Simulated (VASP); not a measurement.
Crystal: SrMo.

```
Sr Mo
1.0
     2.81965   -6.03341    0.00000
     2.81965    6.03341    0.00000
     0.00000    0.00000    3.54629
Sr Mo
2 2
Direct
  0.64100 0.35900 0.75000
  0.35900 0.64100 0.25000
  0.93521 0.06479 0.75000
  0.06479 0.93521 0.25000
```

```yaml
Program: VASP 6.6.1
Task: relaxation of cell and atoms
Functional: PBE
Potentials_or_basis: VASP PAW PBE potentials, release 64 (Sr_sv, Mo_sv)
Cutoff: 600 eV
k_mesh: 4 × 4 × 6
Occupations: gaussian, width 0.1 eV
Spin: no spin polarisation
```

At the start: pressure -0.1 GPa; volume 30.16 Å³/atom.

**Question.** How do energy, volume and symmetry change on relaxing?

**Answer.** Over 7 steps the energy falls by 3.6 meV/atom and the volume is 29.97 Å³/atom (-0.6 %); space group Cmcm (No. 63, to 0.1 Å) before and after.

The path:
```csv
step,energy change (eV),largest force (eV/Å),pressure (GPa),volume (Å³)
1,0.0000,0.0687,-0.07,120.66
2,-0.0081,0.1403,-0.29,120.43
3,-0.0095,0.2623,-0.42,120.28
4,-0.0132,0.0719,0.10,119.35
5,-0.0132,0.0544,0.15,119.26
6,-0.0137,0.0421,0.10,119.49
7,-0.0142,0.0321,-0.01,119.89
```

Final structure:
```
Sr Mo
1.0
     2.77866   -5.95739    0.00000
     2.77866    5.95739    0.00000
     0.00000    0.00000    3.62139
Sr Mo
2 2
Cartesian
  2.7787 -1.6732 2.7160
  2.7787 1.6732 0.9053
  2.7787 -5.1913 2.7160
  2.7787 5.1913 0.9053
```

Run time: the PBE cell relaxation behind this (4 atoms in its input) took 22 min on one MPI rank of Intel Xeon 8259CL. The command was `mpirun -np 1 vasp_std > vasp.out`. The host was shared, so the time is rough.
